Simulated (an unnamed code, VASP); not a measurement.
## KCl in VASP and in the unnamed code

```
K Cl
1.0
     0.00000    3.02986    3.15610
     3.15610    0.00000    3.15610
     3.15610    3.02986    0.00000
K Cl
1 1
Cartesian
  0.0000 0.0000 0.0000
  3.1561 3.0299 3.1561
```

Change from the starting cell: strain -0.0400 x Voigt [0, 1, 0, 0, 0, 0], atoms carried along.

Alike in both runs: task single point; functional r2SCAN; k mesh 6 × 6 × 6; occupations gaussian, width 0.05 eV; no spin polarisation.

|  | VASP | unnamed code |
| --- | --- | --- |
| version | VASP 6.6.1 | unnamed code |
| potentials or method | VASP PAW PBE potentials, release 64 (K_sv, Cl) | scalar-relativistic, plane waves, PAW |
| plane-wave cutoff (eV) | 520 | 500 |
| valence electrons in the cell | 16 | 16 |

VASP gave:

| Property | Result |
| --- | --- |
| gap on the k mesh at the Fermi level (eV) | 5.91 |
| least direct gap on the mesh (eV) | 5.91 |
| pressure (GPa) | 0.7 |
| traceless stress, the component that is largest in VASP (GPa) | 1.42 |

Q: Estimate the unnamed code's values.

A: gap on the k mesh at the Fermi level (eV): 5.90; least direct gap on the mesh (eV): 5.90; pressure (GPa): 0.8; traceless stress, the component that is largest in VASP (GPa): 1.40.

VASP's potentials were made for PBE, not for r2SCAN.

Cost of the runs:

- unnamed code: 9.6 s of wall time on 1 thread of an Arm Neoverse N1, started by `dft run input.yaml --threads 1 --pin off --max-ram 2560MiB --backend cpu --events-out ev --progress --plain --runs-dir out`.

Each time is that of a single run on a shared host, so it is rough. A time includes anything else that the run computed. The unnamed code was a development build.
